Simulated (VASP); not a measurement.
Set up this calculation in VASP 6.6.1, as the native input.

```
Task                   : single point
Functional             : PBEsol
Potentials or basis    : VASP PAW PBE potentials, release 64 (Mn_pv, As)
Cutoff                 : 520 eV
k mesh                 : 10 × 10 × 6
Occupations            : fermi-dirac, width 0.1 eV
Spin                   : collinear spin, ferromagnetic start
Starting moments       : [2.4, 2.4, 0.0, 0.0] μB
Dipole correction      : no
Further INCAR settings : ALGO = Normal; EDIFF = 1e-07; NBANDS = 30
```

The structure of MnAs lies in POSCAR:

```
MnAs
1.0
    3.4606260864      0.0000000000      0.0000000000
   -1.7303130432      2.9969901039      0.0000000000
    0.0000000000      0.0000000000      5.2282586971
Mn As
2 2
Direct
    0.0000000000      0.0000000000      0.0000000000
    0.0000000000      0.0000000000      0.5000000000
    0.3333333333      0.6666666667      0.2500000000
    0.6666666667      0.3333333333      0.7500000000
```

These files were run (other wordings do the same):

INCAR

```
SYSTEM = MnAs
PREC = Accurate
ENCUT = 520
EDIFF = 1E-7
ISMEAR = -1
SIGMA = 0.1
LREAL = .False.
LASPH = .True.
NELM = 150
ALGO = Normal
ISIF = 2
LWAVE = .False.
LCHARG = .True.
ISPIN = 2
MAGMOM = 2.4 2.4 0 0
LORBIT = 11
LMAXMIX = 4
GGA = PS
LELF = .True.
LVHAR = .True.
NBANDS = 30
```

KPOINTS

```
Automatic mesh
0
Gamma
  10 10 6
  0 0 0
```

Potentials or basis: VASP PAW PBE potentials, release 64 (Mn_pv, As).

The run is started by

```bash
$ cat potpaw_PBE.64/Mn_pv/POTCAR potpaw_PBE.64/As/POTCAR > POTCAR
$ mpirun -np 1 vasp_std > vasp.out
```

It gave:

The pressure is 10.4 GPa and the net moment is 3.86 μB per cell. The site moments are Mn +1.98; As -0.08 μB. The valence electrons inside the program's atomic spheres are Mn 11.99; As 2.91.

Caveat: the cell stands under pressure; the PAW data sets were made with another functional, which shifts forces and pressure a little; the run started ferromagnetic, and an antiferromagnetic order may lie lower in energy.

Run time: 3.4 min on 1 thread of Intel Xeon 8481C (shared host), peak memory 0.29 GiB.
